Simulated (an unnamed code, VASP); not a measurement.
TiCo3: VASP beside the unnamed code

File INCAR:

```
SYSTEM = TiCo3
ALGO = Fast
EDIFF = 1E-7
ENCUT = 520
GGA = PS
ISIF = 2
ISMEAR = 0
LASPH = .True.
LCHARG = .False.
LREAL = .False.
LWAVE = .False.
NBANDS = 28
NELM = 80
PREC = Accurate
SIGMA = 0.15
```

Contents of KPOINTS:

```
k-points
0
Gamma
  12 12 12
  0 0 0
```

Contents of POSCAR:

```
TiCo3
1.0
    3.5280257688      0.0000000000      0.0000000000
    0.0000000000      3.5280257688      0.0000000000
    0.0000000000      0.0000000000      3.5280257688
Ti Co
1 3
Direct
    0.0000000000      0.0000000000      0.0000000000
    0.0000000000      0.5000000000      0.5000000000
    0.5000000000      0.0000000000      0.5000000000
    0.5000000000      0.5000000000      0.0000000000
```

Input for the unnamed code:

```yaml
crystal:
  lattice:
    - [3.5280257688, 0.0, 0.0]
    - [0.0, 3.5280257688, 0.0]
    - [0.0, 0.0, 3.5280257688]
  atoms:
    - { symbol: Ti, position: [0.0, 0.0, 0.0] }
    - { symbol: Co, position: [0.0, 0.5, 0.5] }
    - { symbol: Co, position: [0.5, 0.0, 0.5] }
    - { symbol: Co, position: [0.5, 0.5, 0.0] }
basis:
  ecutwfc: 520.0
kpoints:
  mp_grid: { grid: [12, 12, 12] }
hamiltonian:
  xc: pbesol
scf:
  occupations: { method: gaussian, width: 0.15 }
  lower_state_search: "off"
output:
  forces: true
  stress: true
  eigenvalues: true
```

Alike in both runs: task single point; functional PBEsol; k mesh 12 × 12 × 12; occupations gaussian, width 0.15 eV; no spin polarisation.

|  | VASP | unnamed code |
| --- | --- | --- |
| version | VASP 6.6.1 | unnamed code |
| potentials or method | VASP PAW PBE potentials, release 64 (Ti_sv, Co) | scalar-relativistic, plane waves, PAW |
| plane-wave cutoff (eV) | 520 | 520 |
| valence electrons in the cell | 39 | 63 |

|  | VASP | unnamed code | unnamed code less VASP |
| --- | --- | --- | --- |
| gap on the k mesh at the Fermi level (eV) | none | none | - |
| pressure (GPa) | -0.9 | -0.2 | +0.64 |

VASP's potentials were made for PBE, not for PBEsol. A gap of «none» marks a metal or a gap that the smearing closes. With one functional, cell and mesh, what is left measures potentials, basis and numerics. VASP's potentials hold 39 valence electrons a cell and the unnamed code's 63, so a difference there can come from the potentials and not from the codes.

How long it took:

- unnamed code: 2.4 s of wall time on 4 threads of an Arm Neoverse V2, started by `dft run input.yaml --threads 4 --pin off --max-ram 8192MiB --backend cpu --events-out ev --progress --plain --runs-dir out`.

Each run was timed once on a host shared with other jobs, which can slow it. A time includes anything else that the run computed. The unnamed code was a development build.
